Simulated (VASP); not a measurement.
# CaSe (P1) in VASP: single point with r2SCAN

Aim: the single point of CaSe with r2SCAN.

All numbers are computed with VASP 6.6.1; they aren't measurements. Logs are shortened: lines on timing, memory, paths and dates and some standing lists are left out, and cuts for length are marked.

### 1 The cell of the first run

The typed cell holds 4 atoms: a = 4.992 Å, b = 4.992 Å, c = 5.859 Å, α = 90.00°, β = 90.00°, γ = 120.00°.

### 2 Single point, r2SCAN

File POSCAR:

```
CaSe
1.0
    4.9916990000      0.0000000000      0.0000000000
   -2.4958500000      4.3229380000      0.0000000000
    0.0000000000      0.0000000000      5.8594190000
Ca Se
2 2
Direct
    0.3545430013      0.6757978023     -0.0803965376
    0.6714464000      0.3255966197      0.4528940497
    0.3299678064      0.6741246347      0.4326131994
    0.6913954176      0.3452253999      0.9513472240
```

File INCAR.step1:

```
PREC     = Accurate       # precision mode
ENCUT    = 520            # plane-wave cutoff, eV
ISMEAR   = -1             # smearing method
SIGMA    = 0.026          # smearing width, eV
LREAL    = False          # projectors in reciprocal space
LASPH    = True           # aspherical terms in the spheres
NELM     = 80             # most SCF steps
NBANDS   = 24             # bands
GGA      = PE             # functional
ALGO     = Normal         # electronic algorithm
EDIFF    = 1E-4           # SCF threshold, eV
LWAVE    = True           # write WAVECAR
LCHARG   = False          # write CHGCAR
```

File INCAR.step2:

```
PREC     = Accurate       # precision mode
ENCUT    = 520            # plane-wave cutoff, eV
EDIFF    = 1E-7           # SCF threshold, eV
ISMEAR   = -1             # smearing method
SIGMA    = 0.026          # smearing width, eV
LREAL    = False          # projectors in reciprocal space
LASPH    = True           # aspherical terms in the spheres
NELM     = 80             # most SCF steps
ALGO     = Normal         # electronic algorithm
ISIF     = 2              # what is computed and relaxed
LWAVE    = False          # write WAVECAR
LCHARG   = True           # write CHGCAR
METAGGA  = R2SCAN         # meta-GGA
LMIXTAU  = True         
LELF     = True           # ELF
LVHAR    = True         
NBANDS   = 24             # bands
ISTART   = 1
```

File KPOINTS:

```
Automatic mesh
0
Gamma
  6 6 2
```

Potentials or basis: VASP PAW PBE potentials, release 64 (Ca_sv, Se).

On the command line:

```sh
> cat potpaw_PBE.64/Ca_sv/POTCAR potpaw_PBE.64/Se/POTCAR > POTCAR
> cp INCAR.step1 INCAR
> mpirun -np 1 vasp_std > vasp.out
> cp INCAR.step2 INCAR
> mpirun -np 1 vasp_std > vasp.out
```

OUTCAR:

```text
PREC = Accurate
   ENCUT = 520
   EDIFF = 1E-7
   ISMEAR = -1
   LREAL = False
   LASPH = True
   NELM = 80
   ISIF = 2
   METAGGA = R2SCAN
   ISTART = 1

 ion  position               nearest neighbor table
   1  0.355  0.676  0.920-   3 2.86   4 2.87   4 2.89   4 2.90
   2  0.671  0.326  0.453-   3 2.82   3 2.85   4 2.92   4 2.94
   3  0.330  0.674  0.433-   2 2.82   2 2.85   1 2.86
   4  0.691  0.345  0.951-   1 2.87   1 2.89   1 2.90   2 2.92   2 2.94

  LATTYP: Found a hexagonal cell.
 ALAT       =     4.9916990000
 C/A-ratio  =     1.1738325969

  Lattice vectors:

 A1 = (   4.9916990000,   0.0000000000,   0.0000000000)
 A2 = (  -2.4958500000,   4.3229380000,   0.0000000000)
 A3 = (   0.0000000000,   0.0000000000,   5.8594190000)

Analysis of symmetry for initial positions (statically):
=====================================================================
 Subroutine PRICEL returns:
 Original cell was already a primitive cell.

 Routine SETGRP: Setting up the symmetry group for a
 hexagonal supercell.

 Subroutine GETGRP returns: Found  1 space group operations
 (whereof  1 operations were pure point group operations)
 out of a pool of 24 trial point group operations.

The static configuration has the point symmetry C_1 .

Analysis of symmetry for dynamics (positions and initial velocities):
=====================================================================
 Subroutine PRICEL returns:
 Original cell was already a primitive cell.

 Routine SETGRP: Setting up the symmetry group for a
 hexagonal supercell.

 Subroutine GETGRP returns: Found  1 space group operations
 (whereof  1 operations were pure point group operations)
 out of a pool of 24 trial point group operations.

The dynamic configuration has the point symmetry C_1 .

 Subroutine INISYM returns: Found  1 space group operations
 (whereof  1 operations are pure point group operations),
 and found     1 'primitive' translations

----------------------------------------------------------------------------------------

                                     Primitive cell

  volume of cell :     126.4393

  direct lattice vectors                    reciprocal lattice vectors
     4.991699000  0.000000000  0.000000000     0.200332592  0.115662103  0.000000000
    -2.495850000  4.322938000  0.000000000     0.000000000  0.231324160  0.000000000
[... 81 lines left out ...]
   ISTART =      1    job   : 0-new  1-cont  2-samecut
   ICHARG =      0    charge: 1-file 2-atom 10-const
   ISPIN  =      1    spin polarized calculation?
   LNONCOLLINEAR =      F non collinear calculations
   LSORBIT =      F    spin-orbit coupling
   LASPH  =      T    aspherical Exc in radial PAW
   ENCUT  =  520.0 eV  38.22 Ry    6.18 a.u.   9.28  9.28 10.89*2*pi/ulx,y,z
   NELM   =     80;   NELMIN=  2; NELMDL=  0     # of ELM steps
   EDIFF  = 0.1E-06   stopping-criterion for ELM
   LREAL  =      F    real-space projection
   EDIFFG = 0.1E-05   stopping-criterion for IOM
   NSW    =      0    number of steps for IOM
   IBRION =     -1    ionic relax: 0-MD 1-quasi-New 2-CG
   NFREE  =      0    steps in history (QN), initial steepest desc. (CG)
   ISIF   =      2    stress and relaxation
   ISYM   =      2    0-nonsym 1-usesym 2-fastsym
   POTIM  = 0.5000    time-step for ionic-motion
   TEBEG  =    0.0;   TEEND  =   0.0 temperature during run
   PSTRESS=    0.0 pullay stress
   NELECT =      32.0000    total number of electrons
   NUPDOWN=      -1.0000    fix difference up-down
   EMIN   =  10.00;   EMAX   =-10.00  energy-range for DOS
   EFERMI =   0.00;   METHOD = LEGACY
   ISMEAR =    -1;   SIGMA  =   0.03  broadening in eV -4-tet -1-fermi 0-gaus
   EFERMI_NEDOS =   21; number of points for ismear=-14 and -15
   IALGO  =     38    algorithm
   IMIX   =      4    mixing-type and parameters
     AMIX     =   0.40;   BMIX     =  1.00
     AMIX_MAG =   1.60;   BMIX_MAG =  1.00
  volume/ion in A,a.u.               =      31.61       213.31
  Fermi-wavevector in a.u.,A,eV,Ry     =   1.035534  1.956875 14.589932  1.072330
  Thomas-Fermi vector in A             =   2.169881
   LORBIT       =      0    0 simple, 1 ext, 2 COOP (PROOUT), +10 PAW based schemes
   METAGGA = R2SCAN    functional components
   LHFCALC =     F    Hartree Fock is set to
   AEXX    =    0.0000 exact exchange contribution
   IVDW    =     0    specifies the selected vdW correction
   LEPSILON=     F    determine dielectric tensor
   LRPA    =     F    only Hartree local field effects (RPA)
 non-spin polarized calculation
  energy-cutoff  :      520.00
  volume of cell :      126.44
 maximum number of plane-waves:      3430
 NGX is ok and might be reduce to    40
   NGX = 19   NGY = 19   NGZ = 21

 number of electron      31.9999998 magnetization

 Free energy of the ion-electron system (eV)
  ---------------------------------------------------
  ext. energy  EPLUGINS =         0.00000000
  ---------------------------------------------------
  free energy    TOTEN  =       -51.24935211 eV

  energy without entropy =      -51.24935211  energy(sigma->0) =      -51.24935211

 E-fermi :   1.5943     XC(G=0):  -8.4837

 val. band max:        0.9493780386   @ k =   0.0000   0.0000   0.0000
 cond. band min:       3.8167184719   @ k =   0.3333   0.3333   0.0000
 fundamental gap:      2.8673404332
 Fermi energy:         1.5943124239

 k-point     1 :       0.0000    0.0000    0.0000
  band No.  band energies     occupation
      1     -40.4800      2.00000
      2     -40.4699      2.00000
      3     -20.6523      2.00000
      4     -20.6485      2.00000
      5     -20.6439      2.00000
      6     -20.6179      2.00000
[... 637 lines left out ...]
     23       6.9549      0.00000
     24       7.1585      0.00000

 [... further k-points ...]
[... 5 lines left out ...]
  --------------------------------------------------------------------------------------
  -------------------------------------------------------------------------------------
  Total        0.1493911      0.7012468      0.9546245      0.5269088     -0.0267907     -0.0370888
  in kB        1.8930118      8.8858615     12.0965408      6.6767347     -0.3394791     -0.4699711
  external PRESSURE =       7.6251380 kB  Pullay stress =       0.0000000 kB

 VOLUME and BASIS-vectors are now :
 -----------------------------------------------------------------------------
  energy-cutoff  :      520.00
  volume of cell :      126.44
      direct lattice vectors                 reciprocal lattice vectors
     4.991699000  0.000000000  0.000000000     0.200332592  0.115662103  0.000000000
    -2.495850000  4.322938000  0.000000000     0.000000000  0.231324160  0.000000000
     0.000000000  0.000000000  5.859419000     0.000000000  0.000000000  0.170665385

 POSITION                                       TOTAL-FORCE (eV/Angst)
 -----------------------------------------------------------------------------------
      0.08308      2.92143      5.38834        -0.004724      0.010986      0.498116
      2.53902      1.40753      2.65370        -0.210744      0.279519     -0.249688
     -0.03541      2.91420      2.53486         0.338058     -0.210721     -0.017902
      2.58961      1.49239      5.57434        -0.122590     -0.079783     -0.230525
 -----------------------------------------------------------------------------------
    total drift:                                0.000546     -0.002764      0.000388

  FREE ENERGIE OF THE ION-ELECTRON SYSTEM (eV)
  ---------------------------------------------------
  free  energy   TOTEN  =       -51.2493521086 eV

  energy  without entropy=      -51.2493521086  energy(sigma->0) =      -51.24935211
```

OSZICAR.step1:

```text
N       E                     dE             d eps       ncg     rms          rms(c)
DAV:   1     0.271697951943E+03    0.27170E+03   -0.14925E+04  1920   0.120E+03
DAV:   2     0.190410212273E+01   -0.26979E+03   -0.25794E+03  2200   0.328E+02
DAV:   3    -0.178336190070E+02   -0.19738E+02   -0.19574E+02  3168   0.736E+01
DAV:   4    -0.190199467526E+02   -0.11863E+01   -0.11830E+01  3088   0.160E+01
DAV:   5    -0.190633077044E+02   -0.43361E-01   -0.43358E-01  2720   0.216E+00    0.614E+00
DAV:   6    -0.184564749297E+02    0.60683E+00   -0.10581E+00  2504   0.357E+00    0.370E+00
DAV:   7    -0.183690406169E+02    0.87434E-01   -0.50842E-01  2776   0.300E+00    0.124E+00
DAV:   8    -0.183808290557E+02   -0.11788E-01   -0.63910E-02  2520   0.141E+00    0.204E-01
DAV:   9    -0.183827984169E+02   -0.19694E-02   -0.53863E-03  2520   0.431E-01    0.149E-01
DAV:  10    -0.183851399077E+02   -0.23415E-02   -0.29718E-03  2456   0.263E-01    0.452E-02
DAV:  11    -0.183852659231E+02   -0.12602E-03   -0.76164E-04  2568   0.165E-01    0.238E-02
DAV:  12    -0.183852808465E+02   -0.14923E-04   -0.56805E-05  1856   0.370E-02
   1 F= -.18385281E+02 E0= -.18385281E+02  d E =-.134724E-12
```

Run time: 7.7 min. Hardware: 1 thread of Intel Xeon Platinum 8259CL at 2.50GHz (Skylake/Cascade Lake), shared host; peak memory 0.35 GiB.

What came out:

* Free energy: -51.2494 eV
* Pressure: 0.8 GPa
* Largest force: 0.498 eV/Å
* Band gap on the k mesh: 2.87 eV, indirect (least direct gap 3.04 eV)

Forces in eV/Å, atoms in the order of the input:
```
Ca  -0.005  0.011  0.498
Ca  -0.211  0.280 -0.250
Se   0.338 -0.211 -0.018
Se  -0.123 -0.080 -0.231
```

Caveat: the k points lie up to 0.54 Å⁻¹ apart; the PAW data sets were made with another functional, which shifts forces and pressure a little. A k mesh can miss the band edges.
